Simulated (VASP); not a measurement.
A run of VASP 6.6.1 is set up as follows.

The input INCAR:

```
ALGO     = Normal         # electronic algorithm
DIPOL    = 0.5 0.5 0.500
EDIFF    = 1E-6           # SCF threshold, eV
ENCUT    = 400            # plane-wave cutoff, eV
GGA      = PS             # functional
GGA_COMPAT= False        
IDIPOL   = 3            
ISIF     = 2              # what is computed and relaxed
ISMEAR   = 0              # smearing method
LASPH    = True           # aspherical terms in the spheres
LCHARG   = True           # write CHGCAR
LDIPOL   = True         
LELF     = True           # ELF
LREAL    = False          # projectors in reciprocal space
LVACPOTAV= True         
LVHAR    = True         
LWAVE    = False          # write WAVECAR
NBANDS   = 12             # bands
NELM     = 120            # most SCF steps
NELMDL   = -8           
PREC     = Accurate       # precision mode
SIGMA    = 0.03           # smearing width, eV
```

File KPOINTS:

```
k-points
0
Gamma
  12 12 1
```

The input POSCAR:

```
Sb
1.0
    4.0800000000      0.0000000000      0.0000000000
   -2.0400000000      3.5333836474      0.0000000000
    0.0000000000      0.0000000000     15.6500000000
Sb
2
Direct
    0.3333330000      0.6666670000      0.4472843450
    0.6666670000      0.3333330000      0.5527156550
```

Potentials or basis: VASP PAW PBE potentials, release 64 (Sb).

Command:

```sh
$ cat potpaw_PBE.64/Sb/POTCAR > POTCAR
$ mpirun -np 1 vasp_std > vasp.out
```

(1) Predict the largest force.

(2) Predict the band gap on the k mesh.

Results:

(1) 0.160 eV/Å.

(2) 1.17 eV (least direct gap 1.58 eV).

Caveat: the PAW data sets were made with another functional, which shifts forces and pressure a little; spin-orbit coupling is left out, which moves the levels of the heavy elements.

Timing: the PBEsol single point behind this (2 atoms in its input) took 90 s (wall time) on one MPI rank of Intel Xeon 8481C. The host was shared, so the time is rough.
